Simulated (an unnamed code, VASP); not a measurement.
One calculation of AlMoW3, two programs

```
CELL_PARAMETERS angstrom
3.26947 0.00000 0.00000
0.00000 3.26947 0.00000
0.00000 0.00000 8.17420
ATOMIC_POSITIONS crystal
Al 0.50000 0.50000 0.38500
Mo 0.50000 0.50000 0.72628
W 0.50000 0.50000 0.04166
W 0.00000 0.00000 0.20020
W 0.00000 0.00000 0.56873
```

Alike in both runs: functional PBE; k mesh 10 × 10 × 4; occupations gaussian, width 0.1 eV; no spin polarisation.

The unnamed code relaxed the structure, and its values are those at the end. VASP's run is a single point on that final structure, the one shown.

|  | VASP | unnamed code |
| --- | --- | --- |
| version | VASP 6.6.1 | unnamed code |
| potentials or method | VASP PAW PBE potentials, release 64 (Al, Mo_sv, W_sv) | scalar-relativistic, plane waves, PAW |
| plane-wave cutoff (eV) | 520 | 420 |
| valence electrons in the cell | 59 | 59 |

The unnamed code gave:

* gap on the k mesh at the Fermi level (eV): none
* pressure (GPa): 0.0
* rms of the force components (eV/Å): 0.001

What did VASP give for the same quantities?

gap on the k mesh at the Fermi level (eV): none; pressure (GPa): 0.4; rms of the force components (eV/Å): 0.011.

A gap of «none» marks a metal or a gap that the smearing closes. The functional is the same, so the differences come from potentials, cutoffs and numerics.

Neither program's run includes spin-orbit coupling.

Run times:

- unnamed code: 158 s of wall time on 1 thread of an Arm Neoverse N1, started by `dft run input.yaml --threads 1 --pin off --max-ram 2560MiB --backend cpu --events-out ev --progress --plain --runs-dir out`.

Each run was timed once on a host shared with other jobs, which can slow it. The unnamed code's time covers its whole relaxation, of 5 steps. The unnamed code was a development build. These times show the scale of the cost.
